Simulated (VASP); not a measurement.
# BP (I4cm) in VASP: further runs, part 2 of 2

VASP 6.6.1. Earlier steps stand in the parts before.

**3. Single point, PBE**

This run uses another cell than the first one, of 13.22 Å³/atom.

The input, INCAR:

```
  PREC = Accurate
  ENCUT = 520
  EDIFF = 1E-6
  ISMEAR = 0
  SIGMA = 0.1
  LREAL = False
  LASPH = True
  NELM = 60
  ALGO = Normal
  ISIF = 2
  LWAVE = False
  LCHARG = False
  GGA = PE
  NBANDS = 26
```

The input, KPOINTS:

```
regular mesh
0
Gamma
  4 4 4
```

The input, POSCAR:

```
BP
1.0
   -3.1515092215      3.1515092215      2.6613773540
    3.1515092215     -3.1515092215      2.6613773540
    3.1515092215      3.1515092215     -2.6613773540
B P
4 4
Direct
    0.5388787224      0.0388787224      0.2055781179
    0.8333006044      0.3333006044      0.7944218821
    0.0388787224      0.8333006044      0.5000000000
    0.3333006044      0.5388787224      0.5000000000
    0.6646626595      0.4631580137      0.5000000000
    0.9631580137      0.1646626595      0.5000000000
    0.1646626595      0.6646626595      0.2015046459
    0.4631580137      0.9631580137      0.7984953541
```

Potentials or basis: VASP PAW PBE potentials, release 64 (B, P).

On the command line:

```bash
cat potpaw_PBE.64/B/POTCAR potpaw_PBE.64/P/POTCAR > POTCAR
mpirun -np 1 vasp_std > vasp.out
```

OUTCAR:

```text
PREC = Accurate
   ENCUT = 520
   EDIFF = 1E-6
   ISMEAR = 0
   LREAL = False
   LASPH = True
   NELM = 60
   ISIF = 2
   GGA = PE

 ion  position               nearest neighbor table
   1  0.539  0.039  0.206-   8 1.94   7 1.98   5 1.99   6 1.99
   2  0.833  0.333  0.794-   7 1.94   8 1.98   5 1.99   6 1.99
   3  0.039  0.833  0.500-   6 1.94   5 1.98   7 1.99   8 1.99
   4  0.333  0.539  0.500-   5 1.94   6 1.98   7 1.99   8 1.99
   5  0.665  0.463  0.500-   4 1.94   3 1.98   1 1.99   2 1.99   6 2.66
   6  0.963  0.165  0.500-   3 1.94   4 1.98   1 1.99   2 1.99   5 2.66
   7  0.165  0.665  0.202-   2 1.94   1 1.98   3 1.99   4 1.99   8 2.66
   8  0.463  0.963  0.798-   1 1.94   2 1.98   3 1.99   4 1.99   7 2.66

  LATTYP: Found a body centered tetragonal cell.
 ALAT       =     6.3030184430
 C/A-ratio  =     0.8444770956

  Lattice vectors:

 A1 = (  -3.1515092215,   3.1515092215,   2.6613773540)
 A2 = (   3.1515092215,  -3.1515092215,   2.6613773540)
 A3 = (   3.1515092215,   3.1515092215,  -2.6613773540)

Analysis of symmetry for initial positions (statically):
=====================================================================
 Subroutine PRICEL returns:
 Original cell was already a primitive cell.

 Routine SETGRP: Setting up the symmetry group for a
 body centered tetragonal supercell.

 Subroutine GETGRP returns: Found  8 space group operations
 (whereof  4 operations were pure point group operations)
 out of a pool of 16 trial point group operations.

The static configuration has the point symmetry     .
 The point group associated with its full space group is C_4v.

Analysis of symmetry for dynamics (positions and initial velocities):
=====================================================================
 Subroutine PRICEL returns:
 Original cell was already a primitive cell.

 Routine SETGRP: Setting up the symmetry group for a
 body centered tetragonal supercell.

 Subroutine GETGRP returns: Found  8 space group operations
 (whereof  4 operations were pure point group operations)
 out of a pool of 16 trial point group operations.

The dynamic configuration has the point symmetry C_4v.
 The point group associated with its full space group is C_4v.

 Subroutine INISYM returns: Found  8 space group operations
 (whereof  4 operations are pure point group operations),
 and found     1 'primitive' translations

----------------------------------------------------------------------------------------

                                     Primitive cell

  volume of cell :     105.7313

  direct lattice vectors                    reciprocal lattice vectors
    -3.151509222  3.151509222  2.661377354     0.000000000  0.158654145  0.187872644
     3.151509222 -3.151509222  2.661377354     0.158654145  0.000000000  0.187872644
     3.151509222  3.151509222 -2.661377354     0.158654145  0.158654145  0.000000000

  length of vectors
     5.191045190  5.191045190  5.191045190     0.245900931  0.245900931  0.224370843

  position of ions in fractional coordinates (direct lattice)
     0.538878722  0.038878722  0.205578118
     0.833300604  0.333300604  0.794421882
     0.038878722  0.833300604  0.500000000
     0.333300604  0.538878722  0.500000000
[... 52 lines left out ...]
 -0.250000  0.250000  0.250000      4.000000
  0.500000  0.500000  0.250000      4.000000
 -0.250000  0.500000  0.250000      8.000000
 -0.250000 -0.250000  0.250000      2.000000
  0.500000  0.500000  0.500000      1.000000
   k-points           NKPTS =     13   k-points in BZ     NKDIM =     13   number of bands    NBANDS=     26
   number of dos      NEDOS =    301   number of ions     NIONS =      8
   total plane-waves  NPLWV =  64000
   dimension x,y,z NGX =    40 NGY =   40 NGZ =   40
   dimension x,y,z NGXF=    80 NGYF=   80 NGZF=   80
   ions per type =               4   4
   NGX,Y,Z   is equivalent  to a cutoff of  12.81, 12.81, 12.81 a.u.
   NGXF,Y,Z  is equivalent  to a cutoff of  25.62, 25.62, 25.62 a.u.
 SYSTEM =  unknown system
   PREC   = accura    normal or accurate (medium, high low for compatibility)
   ISTART =      0    job   : 0-new  1-cont  2-samecut
   ICHARG =      2    charge: 1-file 2-atom 10-const
   ISPIN  =      1    spin polarized calculation?
   LNONCOLLINEAR =      F non collinear calculations
   LSORBIT =      F    spin-orbit coupling
   LASPH  =      T    aspherical Exc in radial PAW
   ENCUT  =  520.0 eV  38.22 Ry    6.18 a.u.   9.65  9.65  9.65*2*pi/ulx,y,z
   NELM   =     60;   NELMIN=  2; NELMDL= -5     # of ELM steps
   EDIFF  = 0.1E-05   stopping-criterion for ELM
   LREAL  =      F    real-space projection
   EDIFFG = 0.1E-04   stopping-criterion for IOM
   NSW    =      0    number of steps for IOM
   IBRION =     -1    ionic relax: 0-MD 1-quasi-New 2-CG
   NFREE  =      0    steps in history (QN), initial steepest desc. (CG)
   ISIF   =      2    stress and relaxation
   ISYM   =      2    0-nonsym 1-usesym 2-fastsym
   POTIM  = 0.5000    time-step for ionic-motion
   TEBEG  =    0.0;   TEEND  =   0.0 temperature during run
   PSTRESS=    0.0 pullay stress
   NELECT =      32.0000    total number of electrons
   NUPDOWN=      -1.0000    fix difference up-down
   EMIN   =  10.00;   EMAX   =-10.00  energy-range for DOS
   EFERMI =   0.00;   METHOD = LEGACY
   ISMEAR =     0;   SIGMA  =   0.10  broadening in eV -4-tet -1-fermi 0-gaus
   EFERMI_NEDOS =   21; number of points for ismear=-14 and -15
   IALGO  =     38    algorithm
   IMIX   =      4    mixing-type and parameters
     AMIX     =   0.40;   BMIX     =  1.00
     AMIX_MAG =   1.60;   BMIX_MAG =  1.00
  volume/ion in A,a.u.               =      13.22        89.19
  Fermi-wavevector in a.u.,A,eV,Ry     =   1.099150  2.077092 16.437616  1.208131
  Thomas-Fermi vector in A             =   2.235540
   LORBIT       =      0    0 simple, 1 ext, 2 COOP (PROOUT), +10 PAW based schemes
   GGA     = PE    functional components
   LHFCALC =     F    Hartree Fock is set to
   AEXX    =    0.0000 exact exchange contribution
   IVDW    =     0    specifies the selected vdW correction
   LEPSILON=     F    determine dielectric tensor
   LRPA    =     F    only Hartree local field effects (RPA)
 non-spin polarized calculation
 Gauss-broadening in eV      SIGMA  =   0.10
  energy-cutoff  :      520.00
  volume of cell :      105.73
 maximum number of plane-waves:      2852
 NGX is ok and might be reduce to    40

 number of electron      32.0000000 magnetization

 Free energy of the ion-electron system (eV)
  ---------------------------------------------------
  ext. energy  EPLUGINS =         0.00000000
  ---------------------------------------------------
  free energy    TOTEN  =       -50.19665177 eV

  energy without entropy =      -50.19665177  energy(sigma->0) =      -50.19665177

 E-fermi :   6.5948     XC(G=0): -10.0767

 val. band max:        6.1428123728   @ k =   0.5000   0.5000   0.5000
 cond. band min:       7.3839941528   @ k =  -0.2500   0.2500   0.0000
 fundamental gap:      1.2411817800
 Fermi energy:         6.5947853551

 k-point     1 :       0.0000    0.0000    0.0000
  band No.  band energies     occupation
      1      -9.3175      2.00000
      2      -5.2966      2.00000
      3      -3.7768      2.00000
      4      -3.7768      2.00000
      5      -2.9521      2.00000
      6      -1.4875      2.00000
[... 366 lines left out ...]
     25      12.0895      0.00000
     26      12.6422      0.00000

------------------------ aborting loop because EDIFF is reached ----------------------------------------

  FORCE on cell =-STRESS in cart. coord.  units (eV):
  Direction    XX          YY          ZZ          XY          YZ          ZX
  --------------------------------------------------------------------------------------
  -------------------------------------------------------------------------------------
  Total       -0.0059944     -0.0059944     -0.0100304      0.0000000     -0.0000000      0.0000000
  in kB       -0.0908346     -0.0908346     -0.1519934      0.0000000     -0.0000000      0.0000000
  external PRESSURE =      -0.1112209 kB  Pullay stress =       0.0000000 kB

 VOLUME and BASIS-vectors are now :
 -----------------------------------------------------------------------------
  energy-cutoff  :      520.00
  volume of cell :      105.73
      direct lattice vectors                 reciprocal lattice vectors
    -3.151509222  3.151509222  2.661377354     0.000000000  0.158654145  0.187872644
     3.151509222 -3.151509222  2.661377354     0.158654145  0.000000000  0.187872644
     3.151509222  3.151509222 -2.661377354     0.158654145  0.158654145  0.000000000

 POSITION                                       TOTAL-FORCE (eV/Angst)
 -----------------------------------------------------------------------------------
     -0.92787      2.22364      0.99051         0.000662      0.000662     -0.008489
      0.92787      4.07938      0.99051        -0.000662     -0.000662     -0.008489
      4.07938     -0.92787      0.99051        -0.000662      0.000662     -0.008489
      2.22364      0.92787      0.99051         0.000662     -0.000662     -0.008489
      0.94071      2.21080      1.67087        -0.003647      0.003647      0.008489
     -0.94071      4.09222      1.67087         0.003647     -0.003647      0.008489
      2.21080     -0.94071      1.67087         0.003647      0.003647      0.008489
      4.09222      0.94071      1.67087        -0.003647     -0.003647      0.008489
 -----------------------------------------------------------------------------------
    total drift:                                0.000000      0.000000     -0.000135

  FREE ENERGIE OF THE ION-ELECTRON SYSTEM (eV)
  ---------------------------------------------------
  free  energy   TOTEN  =       -50.1966517738 eV

  energy  without entropy=      -50.1966517738  energy(sigma->0) =      -50.19665177
```

It took 52 s on 1 thread of Oxide Virtual Turin-like, shared host; peak memory 0.2 GiB.

Results:

| Item | Value |
| --- | --- |
| Free energy | -50.1967 eV |
| Pressure | 0.0 GPa |
| Largest force | 0.010 eV/Å |
| Band gap on the k mesh | 1.24 eV (least direct gap 1.59 eV) |

Forces on the atoms (eV/Å):
```
B    0.001  0.001 -0.008
B   -0.001 -0.001 -0.008
B   -0.001  0.001 -0.008
B    0.001 -0.001 -0.008
P   -0.004  0.004  0.008
P    0.004 -0.004  0.008
P    0.004  0.004  0.008
P   -0.004 -0.004  0.008
```

Levels at points of the mesh, in eV from the valence-band top:
```tsv
k point	band 14	band 15	band 16	band 17	band 18	band 19
(0.00, 0.00, 0.00)	-0.40	-0.08	-0.08	1.59	1.80	1.80
(0.50, 0.00, 0.00)	-3.27	-2.22	-2.22	2.70	2.70	3.53
(0.50, 0.50, 0.00)	-2.41	-1.86	-0.95	1.70	2.84	3.14
(0.50, 0.50, 0.50)	-2.18	-2.18	0.00	1.74	2.77	3.15
```
